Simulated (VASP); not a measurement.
# Li2O in VASP: notebook

Runs on Li2O. Level: PBEsol. Tasks: electric field gradients.

All numbers are computed with VASP 6.6.1; they aren't measurements. Logs are shortened: lines on timing, memory, paths and dates and some standing lists are left out, and cuts for length are marked.

**1. The cell of the first run**

Symmetry: I4/mmm, No. 139, tetragonal system. The conventional cell has a = 3.299 Å, b = 3.299 Å, c = 4.619 Å, α = 90.00°, β = 90.00°, γ = 90.00°. Within 2.7 Å of Li (site symmetry -4m2) lie 4 O at 2.01 Å and 6 Li at 2.31 to 2.33 Å. O (site symmetry 4/mmm) has 8 Li at 2.01 Å within 2.7 Å.

**2. Electric field gradients, PBEsol (equal xx and yy strain of +1 %)**

INCAR

```
  ALGO = Normal
  EDIFF = 1E-8
  ENCUT = 650
  GGA = PS
  GGA_COMPAT = F
  ISIF = 2
  ISMEAR = -1
  LASPH = T
  LCHARG = F
  LEFG = T
  LREAL = F
  LWAVE = F
  NBANDS = 13
  NELM = 120
  PREC = Accurate
  SIGMA = 0.03
```

KPOINTS

```
k-points
0
Gamma
  9 9 9
```

POSCAR

```
Li2O
1.0
    0.0000000000      2.3325950000      2.3095000000
    2.3325950000      0.0000000000      2.3095000000
    2.3325950000      2.3325950000      0.0000000000
Li O
2 1
Direct
    0.2500000000      0.2500000000      0.2500000000
    0.7500000000      0.7500000000      0.7500000000
    0.0000000000      0.0000000000      0.0000000000
```

Potentials or basis: VASP PAW PBE potentials, release 64 (Li_sv, O).

The run is started by

```
> cat potpaw_PBE.64/Li_sv/POTCAR potpaw_PBE.64/O/POTCAR > POTCAR
> mpirun -np 1 vasp_std > vasp.out
```

OUTCAR:

```text
EDIFF = 1E-8
   ENCUT = 650
   GGA = PS
   ISIF = 2
   ISMEAR = -1
   LASPH = T
   LREAL = F
   NELM = 120
   PREC = Accurate

 ion  position               nearest neighbor table
   1  0.250  0.250  0.250-   3 2.01   3 2.01   3 2.01   3 2.01   2 2.31   2 2.31   2 2.33   2 2.33
                             2 2.33   2 2.33
   2  0.750  0.750  0.750-   3 2.01   3 2.01   3 2.01   3 2.01   1 2.31   1 2.31   1 2.33   1 2.33
                             1 2.33   1 2.33
   3  0.000  0.000  0.000-   1 2.01   2 2.01   2 2.01   2 2.01   2 2.01   1 2.01   1 2.01   1 2.01

  LATTYP: Found a body centered tetragonal cell.
 ALAT       =     3.2987874845
 C/A-ratio  =     1.4002114479

  Lattice vectors:

 A1 = (   0.0000000000,  -2.3325950000,  -2.3095000000)
 A2 = (   0.0000000000,   2.3325950000,  -2.3095000000)
 A3 = (   2.3325950000,   0.0000000000,   2.3095000000)

Analysis of symmetry for initial positions (statically):
=====================================================================
 Subroutine PRICEL returns:
 Original cell was already a primitive cell.

 Routine SETGRP: Setting up the symmetry group for a
 body centered tetragonal supercell.

 Subroutine GETGRP returns: Found 16 space group operations
 (whereof 16 operations were pure point group operations)
 out of a pool of 16 trial point group operations.

The static configuration has the point symmetry D_4h.

Analysis of symmetry for dynamics (positions and initial velocities):
=====================================================================
 Subroutine PRICEL returns:
 Original cell was already a primitive cell.

 Routine SETGRP: Setting up the symmetry group for a
 body centered tetragonal supercell.

 Subroutine GETGRP returns: Found 16 space group operations
 (whereof 16 operations were pure point group operations)
 out of a pool of 16 trial point group operations.

The dynamic configuration has the point symmetry D_4h.

 Subroutine INISYM returns: Found 16 space group operations
 (whereof 16 operations are pure point group operations),
 and found     1 'primitive' translations

----------------------------------------------------------------------------------------

                                     Primitive cell

  volume of cell :      25.1320

[... 146 lines left out ...]
      1     -41.1868      2.00000
      2     -40.8576      2.00000
      3     -14.1983      2.00000
      4       1.1143      2.00000
      5       1.1143      2.00000
      6       1.1434      2.00000
      7       6.1470      0.00000
      8      12.7577      0.00000
      9      12.8496      0.00000
     10      12.8496      0.00000
     11      19.6411      0.00000
     12      19.6411      0.00000
     13      19.9754      0.00000
[... 354 lines left out ...]
  band No.  band energies     occupation
      1     -41.0555      2.00000
      2     -40.9533      2.00000
      3     -13.9259      2.00000
      4      -0.4331      2.00000
      5      -0.2427      2.00000
      6      -0.2427      2.00000
      7       5.9924      0.00000
      8      14.2594      0.00000
      9      14.2594      0.00000
     10      15.4892      0.00000
     11      16.3721      0.00000
     12      20.7587      0.00000
     13      24.1643      0.00000

 [... further k-points ...]

------------------------ aborting loop because EDIFF is reached ----------------------------------------

  FORCE on cell =-STRESS in cart. coord.  units (eV):
  Direction    XX          YY          ZZ          XY          YZ          ZX
  --------------------------------------------------------------------------------------
  -------------------------------------------------------------------------------------
  Total       -0.6694141     -0.6694141     -0.3887737      0.0000000      0.0000000      0.0000000
  in kB      -42.6755169    -42.6755169    -24.7845387      0.0000000      0.0000000      0.0000000
  external PRESSURE =     -36.7118575 kB  Pullay stress =       0.0000000 kB

 VOLUME and BASIS-vectors are now :
 -----------------------------------------------------------------------------
  energy-cutoff  :      650.00
  volume of cell :       25.13
      direct lattice vectors                 reciprocal lattice vectors
     0.000000000  2.332595000  2.309500000    -0.214353542  0.214353542  0.216497077
     2.332595000  0.000000000  2.309500000     0.214353542 -0.214353542  0.216497077
     2.332595000  2.332595000  0.000000000     0.214353542  0.214353542 -0.216497077

 POSITION                                       TOTAL-FORCE (eV/Angst)
 -----------------------------------------------------------------------------------
      1.16630      1.16630      1.15475        -0.000000     -0.000000     -0.000000
      3.49889      3.49889      3.46425         0.000000      0.000000      0.000000
      0.00000      0.00000      0.00000        -0.000000      0.000000      0.000000
 -----------------------------------------------------------------------------------
    total drift:                                0.000000      0.000000      0.000000

  FREE ENERGIE OF THE ION-ELECTRON SYSTEM (eV)
  ---------------------------------------------------
  free  energy   TOTEN  =       -14.7436949071 eV

  energy  without entropy=      -14.7436949071  energy(sigma->0) =      -14.74369491

 Electric field gradients (V/A^2)
---------------------------------------------------------------------
 ion       V_xx      V_yy      V_zz      V_xy      V_xz      V_yz
---------------------------------------------------------------------
   1      -0.075    -0.075     0.150    -0.000     0.000     0.000
   2      -0.075    -0.075     0.150    -0.000     0.000     0.000
   3       0.336     0.336    -0.672     0.001     0.001     0.001
---------------------------------------------------------------------

 Electric field gradients after diagonalization (V/A^2)
 (convention: |V_zz| > |V_xx| > |V_yy|)
----------------------------------------------------------------------
 ion       V_xx      V_yy      V_zz     asymmetry (V_yy - V_xx)/ V_zz
----------------------------------------------------------------------
   1      -0.075    -0.075     0.150       0.002
   2      -0.075    -0.075     0.150       0.002
   3       0.337     0.335    -0.672       0.003
----------------------------------------------------------------------

           NMR quadrupolar parameters

 Cq : quadrupolar parameter    Cq=e*Q*V_zz/h
 eta: asymmetry parameters     (V_yy - V_xx)/ V_zz
 Q  : nuclear electric quadrupole moment in mb (millibarn)
----------------------------------------------------------------------
 ion       Cq(MHz)       eta       Q (mb)
----------------------------------------------------------------------
   1       0.000       0.002       1.000
   2       0.000       0.002       1.000
   3      -0.002       0.003       1.000
----------------------------------------------------------------------
```

OSZICAR:

```text
N       E                     dE             d eps       ncg     rms          rms(c)
DAV:   1     0.503507110750E+02    0.50351E+02   -0.66247E+03  1950   0.116E+03
DAV:   2    -0.106090111358E+02   -0.60960E+02   -0.57567E+02  2383   0.243E+02
DAV:   3    -0.162893491469E+02   -0.56803E+01   -0.56272E+01  3626   0.531E+01
DAV:   4    -0.163540741030E+02   -0.64725E-01   -0.64721E-01  2212   0.704E+00
DAV:   5    -0.163547227764E+02   -0.64867E-03   -0.64867E-03  2807   0.508E-01    0.698E+00
DAV:   6    -0.148065178419E+02    0.15482E+01   -0.74956E+00  2105   0.143E+01    0.285E+00
DAV:   7    -0.147584009869E+02    0.48117E-01   -0.19701E-01  2391   0.304E+00    0.147E+00
DAV:   8    -0.147452824137E+02    0.13119E-01   -0.70436E-02  2035   0.253E+00    0.415E-01
DAV:   9    -0.147434697316E+02    0.18127E-02   -0.57942E-03  2563   0.641E-01    0.122E-01
DAV:  10    -0.147437168515E+02   -0.24712E-03   -0.54834E-04  2230   0.202E-01    0.484E-02
DAV:  11    -0.147436948393E+02    0.22012E-04   -0.52400E-05  2540   0.761E-02    0.115E-02
DAV:  12    -0.147436956910E+02   -0.85169E-06   -0.54845E-06  2368   0.258E-02    0.795E-03
DAV:  13    -0.147436949896E+02    0.70141E-06   -0.35524E-06  2468   0.167E-02    0.155E-03
DAV:  14    -0.147436949268E+02    0.62789E-07   -0.50926E-08  2480   0.235E-03    0.107E-03
DAV:  15    -0.147436949035E+02    0.23330E-07   -0.40099E-08  2725   0.140E-03    0.446E-05
DAV:  16    -0.147436949071E+02   -0.35475E-08   -0.21424E-09  1699   0.433E-04
   1 F= -.14743695E+02 E0= -.14743695E+02  d E =-.392623E-12
```

Wall time 19 s (1 thread of Intel Xeon 6975P-C (Granite Rapids), shared host); peak memory 0.16 GiB.

What came out:

```
Free energy            : -14.7437 eV
Pressure               : -3.7 GPa
Band gap on the k mesh : 4.85 eV, indirect (least direct gap 5.00 eV)
```

Electric field gradients, principal values (V/Å²):
```
atom   least  middle  greatest (by size)
1 Li  -0.075  -0.075               0.150
2 Li  -0.075  -0.075               0.150
 3 O   0.335   0.337              -0.672
```

Caveat: the cell differs from its parent crystal (equal xx and yy strain of +1 %); without QUAD_EFG the Cq values of the log hold for a quadrupole moment of 1 mb, not for the nuclei; the PAW data sets were made with another functional, which shifts forces and pressure a little. A k mesh can miss the band edges.

**3. Electric field gradients, PBEsol (equal xx and yy strain of +2 %)**

INCAR

```
PREC = Accurate
ENCUT = 650
EDIFF = 1E-8
ISMEAR = -1
SIGMA = 0.03
LREAL = False
LASPH = True
NELM = 120
ALGO = Normal
ISIF = 2
LWAVE = False
LCHARG = False
GGA = PS
LEFG = True
NBANDS = 13
GGA_COMPAT = False
```

KPOINTS

```
regular mesh
0
Gamma
  9 9 9
```

POSCAR

```
Li2O
1.0
    0.0000000000      2.3556900000      2.3095000000
    2.3556900000      0.0000000000      2.3095000000
    2.3556900000      2.3556900000      0.0000000000
Li O
2 1
Direct
    0.2500000000      0.2500000000      0.2500000000
    0.7500000000      0.7500000000      0.7500000000
    0.0000000000      0.0000000000      0.0000000000
```

Potentials or basis: VASP PAW PBE potentials, release 64 (Li_sv, O).

The run is started by

```
> cat potpaw_PBE.64/Li_sv/POTCAR potpaw_PBE.64/O/POTCAR > POTCAR
> mpirun -np 1 vasp_std > vasp.out
```

OUTCAR:

```text
PREC = Accurate
   ENCUT = 650
   EDIFF = 1E-8
   ISMEAR = -1
   LREAL = False
   LASPH = True
   NELM = 120
   ISIF = 2
   GGA = PS

 ion  position               nearest neighbor table
   1  0.250  0.250  0.250-   3 2.03   3 2.03   3 2.03   3 2.03   2 2.31   2 2.31   2 2.36   2 2.36
                             2 2.36   2 2.36
   2  0.750  0.750  0.750-   3 2.03   3 2.03   3 2.03   3 2.03   1 2.31   1 2.31   1 2.36   1 2.36
                             1 2.36   1 2.36
   3  0.000  0.000  0.000-   2 2.03   2 2.03   2 2.03   1 2.03   2 2.03   1 2.03   1 2.03   1 2.03

  LATTYP: Found a body centered tetragonal cell.
 ALAT       =     3.3314487467
 C/A-ratio  =     1.3864838847

  Lattice vectors:

 A1 = (   0.0000000000,  -2.3556900000,  -2.3095000000)
 A2 = (   0.0000000000,   2.3556900000,  -2.3095000000)
 A3 = (   2.3556900000,   0.0000000000,   2.3095000000)

Analysis of symmetry for initial positions (statically):
=====================================================================
 Subroutine PRICEL returns:
[... 584 lines left out ...]
 POSITION                                       TOTAL-FORCE (eV/Angst)
 -----------------------------------------------------------------------------------
      1.17785      1.17785      1.15475         0.000000      0.000000     -0.000000
      3.53354      3.53354      3.46425        -0.000000     -0.000000      0.000000
      0.00000      0.00000      0.00000         0.000000      0.000000      0.000000
 -----------------------------------------------------------------------------------
    total drift:                                0.000000      0.000000      0.000000

  FREE ENERGIE OF THE ION-ELECTRON SYSTEM (eV)
  ---------------------------------------------------
  free  energy   TOTEN  =       -14.7294895650 eV

  energy  without entropy=      -14.7294895650  energy(sigma->0) =      -14.72948957

 Electric field gradients (V/A^2)
---------------------------------------------------------------------
 ion       V_xx      V_yy      V_zz      V_xy      V_xz      V_yz
---------------------------------------------------------------------
   1      -0.148    -0.148     0.296    -0.001    -0.001    -0.001
   2      -0.148    -0.148     0.296    -0.001    -0.001    -0.001
   3       0.666     0.666    -1.331     0.000     0.001     0.001
---------------------------------------------------------------------

 Electric field gradients after diagonalization (V/A^2)
 (convention: |V_zz| > |V_xx| > |V_yy|)
----------------------------------------------------------------------
 ion       V_xx      V_yy      V_zz     asymmetry (V_yy - V_xx)/ V_zz
----------------------------------------------------------------------
   1      -0.149    -0.148     0.296       0.004
   2      -0.149    -0.148     0.296       0.004
   3       0.666     0.665    -1.331       0.001
----------------------------------------------------------------------

           NMR quadrupolar parameters

 Cq : quadrupolar parameter    Cq=e*Q*V_zz/h
 eta: asymmetry parameters     (V_yy - V_xx)/ V_zz
 Q  : nuclear electric quadrupole moment in mb (millibarn)
----------------------------------------------------------------------
 ion       Cq(MHz)       eta       Q (mb)
----------------------------------------------------------------------
   1       0.001       0.004       1.000
   2       0.001       0.004       1.000
   3      -0.003       0.001       1.000
----------------------------------------------------------------------
```

OSZICAR:

```text
N       E                     dE             d eps       ncg     rms          rms(c)
DAV:   1     0.492522517592E+02    0.49252E+02   -0.64524E+03  1950   0.115E+03
DAV:   2    -0.107855903046E+02   -0.60038E+02   -0.57137E+02  2376   0.240E+02
DAV:   3    -0.162795455491E+02   -0.54940E+01   -0.54444E+01  3659   0.517E+01
DAV:   4    -0.163382238546E+02   -0.58678E-01   -0.58676E-01  2234   0.676E+00
DAV:   5    -0.163387125781E+02   -0.48872E-03   -0.48872E-03  2811   0.473E-01    0.698E+00
DAV:   6    -0.147968131132E+02    0.15419E+01   -0.75911E+00  2075   0.143E+01    0.289E+00
DAV:   7    -0.147450807527E+02    0.51732E-01   -0.20689E-01  2398   0.308E+00    0.147E+00
DAV:   8    -0.147310735446E+02    0.14007E-01   -0.71348E-02  2040   0.254E+00    0.418E-01
DAV:   9    -0.147292604142E+02    0.18131E-02   -0.56724E-03  2545   0.640E-01    0.124E-01
DAV:  10    -0.147295142262E+02   -0.25381E-03   -0.56812E-04  2230   0.205E-01    0.511E-02
DAV:  11    -0.147294894823E+02    0.24744E-04   -0.56912E-05  2535   0.789E-02    0.119E-02
DAV:  12    -0.147294903658E+02   -0.88351E-06   -0.57565E-06  2417   0.262E-02    0.793E-03
DAV:  13    -0.147294896495E+02    0.71639E-06   -0.35368E-06  2455   0.165E-02    0.156E-03
DAV:  14    -0.147294895857E+02    0.63785E-07   -0.54777E-08  2539   0.241E-03    0.101E-03
DAV:  15    -0.147294895626E+02    0.23072E-07   -0.37582E-08  2735   0.136E-03    0.464E-05
DAV:  16    -0.147294895650E+02   -0.24282E-08   -0.21248E-09  1648   0.434E-04
   1 F= -.14729490E+02 E0= -.14729490E+02  d E =-.398598E-12
```

stdout:

```text
POSCAR found type information on POSCAR LiO
 POSCAR found :  2 types and       3 ions
 scaLAPACK will be used
 -----------------------------------------------------------------------------
|                                                                             |
|                                                                             |
|     You enforced a specific xc type in the INCAR file but a different       |
|     I HOPE YOU KNOW WHAT YOU ARE DOING!                                     |
|                                                                             |
 -----------------------------------------------------------------------------

 LDA part: xc-table for (Slater+PW92), standard interpolation
 POSCAR, INCAR and KPOINTS ok, starting setup
 FFT: planning ... GRIDC
 FFT: planning ... GRID_SOFT
 FFT: planning ... GRID
 WAVECAR not read
 entering main loop
ion   1

ion   2

ion   3
```

Wall time 22 s (1 thread of Intel Xeon 6975P-C (Granite Rapids), shared host); peak memory 0.16 GiB.

Results:

| Item | Value |
| --- | --- |
| Free energy | -14.7295 eV |
| Pressure | -5.0 GPa |
| Band gap on the k mesh | 4.78 eV, indirect (least direct gap 4.85 eV) |

Electric field gradients, principal values (V/Å²):
```tsv
atom	least	middle	greatest (by size)
1 Li	-0.148	-0.149	0.296
2 Li	-0.148	-0.149	0.296
3 O	0.665	0.666	-1.331
```

Caveat: the cell differs from its parent crystal (equal xx and yy strain of +2 %); without QUAD_EFG the Cq values of the log hold for a quadrupole moment of 1 mb, not for the nuclei; the PAW data sets were made with another functional, which shifts forces and pressure a little.

(Continued in part 2 of 2.)
